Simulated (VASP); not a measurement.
The system is MoF6.

```xyz
7
Lattice="-3.1673 3.1673 3.1673 3.1673 -3.1673 3.1673 3.1673 3.1673 -3.1673" Properties=species:S:1:pos:R:3 pbc="T T T"
Mo    0.0000    0.0000    0.0000
F     0.0000    0.0000    4.5019
F     0.0000    0.0000    1.8328
F     1.8328    0.0000    0.0000
F     4.5019    0.0000    0.0000
F     0.0000    4.5019    0.0000
F     0.0500    1.8828    0.0000
```

| Item | Value |
| --- | --- |
| Program | VASP 6.6.1 |
| Task | relaxation of the atoms |
| Functional | LDA |
| Potentials or basis | VASP PAW LDA potentials, release 64 (Mo_sv, F) |
| Cutoff | 520 eV |
| k mesh | 2 × 2 × 2, shifted |
| Occupations | gaussian, width 0.01 eV |
| Spin | no spin polarisation |

At the start: pressure -2.8 GPa; volume 18.16 Å³/atom.

Problem. Where does the relaxation end?

Solution. Over 5 steps the energy falls by 7.1 meV/atom; space group Fmm2 (No. 42, to 0.05 Å).

Step by step:
```csv
step,energy change (eV),largest force (eV/Å),pressure (GPa)
1,0.0000,1.5062,-2.80
2,0.0357,2.9647,1.42
3,-0.0430,0.5160,-1.10
4,-0.0434,0.6580,0.47
5,-0.0496,0.0946,-0.31
```

Final structure:
```yaml
crystal:
  lattice:
    - [-3.16734, 3.16734, 3.16734]
    - [3.16734, -3.16734, 3.16734]
    - [3.16734, 3.16734, -3.16734]
  atoms:
    - { symbol: Mo, position: [0.00224, 0.00030, 0.00254] }
    - { symbol: F, position: [0.71218, 0.71180, 0.00014] }
    - { symbol: F, position: [0.28834, 0.28796, 0.00014] }
    - { symbol: F, position: [0.99974, 0.28841, 0.28814] }
    - { symbol: F, position: [0.00073, 0.71223, 0.71296] }
    - { symbol: F, position: [0.71400, 0.00020, 0.71420] }
    - { symbol: F, position: [0.29067, 0.00699, 0.29766] }
```

Caveat: the k points lie up to 0.70 Å⁻¹ apart; the relaxation stopped at a loose force limit of 0.1 eV/Å, so its end isn't a converged minimum.

Timing: the LDA relaxation behind this (7 atoms in its input) took 52 s of wall time on one MPI rank of Intel Xeon Platinum 8375C (Ice Lake). Launch command: `mpirun -np 1 vasp_std > vasp.out`. The host was shared with other jobs.
